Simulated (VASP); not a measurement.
The system is HfO2.

```xyz
3
Lattice="0.0000 2.5488 2.5488 2.5488 0.0000 2.5488 2.5488 2.5488 0.0000" Properties=species:S:1:pos:R:3 pbc="T T T"
Hf    0.0000    0.0000    0.0000
O     1.2744    1.2744    1.2744
O     3.8232    3.8232    3.8232
```

Program: VASP 6.6.1. Alike in all runs: task single point; no spin polarisation; cell as given; k mesh 8 × 8 × 8.

**Question.** Order these runs on this cell by their pressure, lowest first.
A. level r2SCAN; potentials or basis VASP PAW PBE potentials, release 64 (Hf_pv, O); cutoff (eV) 660; smearing gaussian 0.02 eV
B. level PBE; potentials or basis VASP PAW PBE potentials, release 64 (Hf_pv, O); cutoff (eV) 600; smearing fermi-dirac 0.05 eV
C. level LDA; potentials or basis VASP PAW LDA potentials, release 64 (Hf_pv, O); cutoff (eV) 600; smearing gaussian 0.02 eV

**Answer.** C (-17.5 GPa), A (-10.0 GPa), B (-3.9 GPa).

Caveats: the cell stands under tension; the PAW data sets were made with another functional, which shifts forces and pressure a little (at least some runs).

Timing: 3 timed runs behind this (inputs of 3 atoms) took 22 s to 1.9 min of wall time each, on one MPI rank of Intel Xeon (Emerald Rapids) or Intel Xeon 8481C. The hosts were shared with other jobs, which can slow a run.
